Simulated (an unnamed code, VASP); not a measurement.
# HgTe in VASP and in the unnamed code

```xyz
2
Lattice="0.0000 3.1800 3.1800 3.1800 0.0000 3.1800 3.1800 3.1800 0.0000" Properties=species:S:1:pos:R:3 pbc="T T T"
Hg    0.0000    0.0000    0.0000
Te    3.1800    3.1800    3.1800
```

Alike in both runs: task relaxation of cell and atoms; functional revPBE; dispersion D3(BJ); k mesh 7 × 7 × 7; occupations fermi-dirac, width 0.05 eV; no spin polarisation.

```csv
,VASP,unnamed code
version,VASP 6.6.1,unnamed code
potentials or method,"VASP PAW PBE potentials, release 64 (Hg, Te)",unnamed-code PAW
plane-wave cutoff (eV),600,420
valence electrons in the cell,18,36
```

|  | VASP | unnamed code | unnamed code less VASP |
| --- | --- | --- | --- |
| gap on the k mesh at the Fermi level, each at its own relaxed structure (eV) | none | none | - |
| relaxed volume (Å³/atom) | 27.06 | 26.99 | -0.069 |
| relaxed cell length with the largest relative difference (Å) | 4.246 | 4.242 | -0.0036 |

VASP's potentials were made for PBE, not for revPBE. A gap of «none» marks a metal or a gap that the smearing closes. VASP's potentials hold 18 valence electrons a cell and the unnamed code's 36, so a difference there can come from the potentials and not from the codes.

Spin-orbit coupling is off throughout. Noted on VASP's run: the volume moved by over 15 %. Noted on the unnamed code's run: the volume moved by over 15 %; the plane-wave basis is chosen anew once the cell has moved, so the energies of steps on either side of that aren't comparable.

How long it took:

- unnamed code: 4.4 s of wall time on 2 threads of an Arm Neoverse V2, started by `dft run input.yaml --threads 2 --pin off --max-ram 5632MiB --backend cpu --events-out ev --progress --plain --runs-dir out`.

Each time is that of a single run on a host shared with other jobs, which can slow it. The unnamed code's time covers its whole relaxation, of 5 steps. The unnamed code was a development build. These times show the scale of the cost.
